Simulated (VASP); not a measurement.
Input of a VASP 6.6.1 run:

The input POSCAR:

```
In2SbAs
1.0
    4.5703311121      0.0000000000      0.0000000000
    0.0000000000      4.5703311121      0.0000000000
    0.0000000000      0.0000000000      6.4573317783
As In Sb
1 2 1
Direct
    0.0000000000      0.0000000000      0.0000000000
    0.0000000000      0.5000000000      0.7668656601
    0.5000000000      0.0000000000      0.2331343399
    0.5000000000      0.5000000000      0.5000000000
```

INCAR.step1

```
SYSTEM = In2SbAs
PREC     = Accurate       ! precision mode
ENCUT    = 520            ! plane-wave cutoff, eV
ISMEAR   = -1             ! smearing method
SIGMA    = 0.02           ! smearing width, eV
LREAL    = .False.        ! projectors in reciprocal space
LASPH    = .True.         ! aspherical terms in the spheres
NELM     = 60             ! most SCF steps
NBANDS   = 26             ! bands
GGA      = PE             ! functional
ALGO     = Normal         ! electronic algorithm
EDIFF    = 1E-4           ! SCF threshold, eV
LWAVE    = .True.         ! write WAVECAR
LCHARG   = .False.        ! write CHGCAR
```

INCAR.step2

```
SYSTEM = In2SbAs
PREC     = Accurate       ! precision mode
ENCUT    = 520            ! plane-wave cutoff, eV
EDIFF    = 1E-6           ! SCF threshold, eV
ISMEAR   = -1             ! smearing method
SIGMA    = 0.02           ! smearing width, eV
LREAL    = .False.        ! projectors in reciprocal space
LASPH    = .True.         ! aspherical terms in the spheres
NELM     = 60             ! most SCF steps
ALGO     = Normal         ! electronic algorithm
ISIF     = 2              ! what is computed and relaxed
LWAVE    = .False.        ! write WAVECAR
LCHARG   = .False.        ! write CHGCAR
METAGGA  = R2SCAN         ! meta-GGA
LMIXTAU  = .True.       
NBANDS   = 26             ! bands
ISTART   = 1
```

KPOINTS

```
Automatic mesh
0
Gamma
  6 6 4
  0 0 0
```

Potentials or basis: VASP PAW PBE potentials, release 64 (As, In_d, Sb).

Run with:

```bash
$ cat potpaw_PBE.64/As/POTCAR potpaw_PBE.64/In_d/POTCAR potpaw_PBE.64/Sb/POTCAR > POTCAR
$ cp INCAR.step1 INCAR
$ mpirun -np 1 vasp_std > vasp.out
$ cp INCAR.step2 INCAR
$ mpirun -np 1 vasp_std > vasp.out
```

Question: Predict the pressure.

Answer: -2.5 GPa.

Question: What does it give for the band gap on the k mesh?

Answer: Zero (filled and empty bands touch).

Question: What does it give for the largest force?

Answer: 0.033 eV/Å.

Forces in eV/Å, atoms in the order of the input:
```
As   0.000  0.000  0.000
In   0.000  0.000 -0.033
In   0.000  0.000  0.033
Sb   0.000  0.000  0.000
```

Caveat: semilocal functionals underestimate gaps, so a narrow gap can read as zero; the PAW data sets were made with another functional, which shifts forces and pressure a little; spin-orbit coupling is left out, which moves the levels of the heavy elements.

Run time: the r2SCAN single point behind this (4 atoms in its input) needed 1.8 min on one MPI rank of Intel Xeon 6975P-C (Granite Rapids). The host was shared, so the time is rough.
